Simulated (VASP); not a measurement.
The system is CdGeAs2.

```
Cd Ge As
1.0
     2.09315    1.20848    6.85068
    -2.09315    1.20848    6.85068
     0.00000   -2.41697    6.85068
Cd Ge As
1 1 2
Direct
  0.00444 0.00444 0.00444
  0.49380 0.49380 0.49380
  0.37841 0.37841 0.37841
  0.87335 0.87335 0.87335
```

Base run:

```yaml
Program: VASP 6.6.1
Functional: PBE
Potentials_or_basis: VASP PAW PBE potentials, release 64 (Cd, Ge_d, As)
Cutoff: 520 eV
k_mesh: 8 × 8 × 8
Occupations: fermi-dirac, width 0.02 eV
Spin: no spin polarisation
```

Its results: band gap on the k mesh zero (bands 18 and 19 overlap by 0.72 eV); pressure 2.3 GPa; largest force 0.170 eV/Å.

The run is repeated on the same cell with these changes: functional from PBE to r2SCAN; further incar settings from ALGO = Normal; EDIFF = 1e-07; NBANDS = 26 to ALGO = Normal; EDIFF = 1e-06; NBANDS = 26. What comes out?

Band gap on the k mesh zero (bands 18 and 19 overlap by 0.60 eV); pressure 0.1 GPa; largest force 0.045 eV/Å.

Caveats: the PAW data sets were made with another functional, which shifts forces and pressure a little (at least some runs).

Wall-clock times with 4 atoms in the input: PBE single point, 4 min; r2SCAN single point, 14 min. They ran on one MPI rank of Intel Xeon 6975P-C (Granite Rapids). Launch command: `mpirun -np 1 vasp_std > vasp.out`. Each time covers all that its run computed. The hosts were shared, so the times are rough.
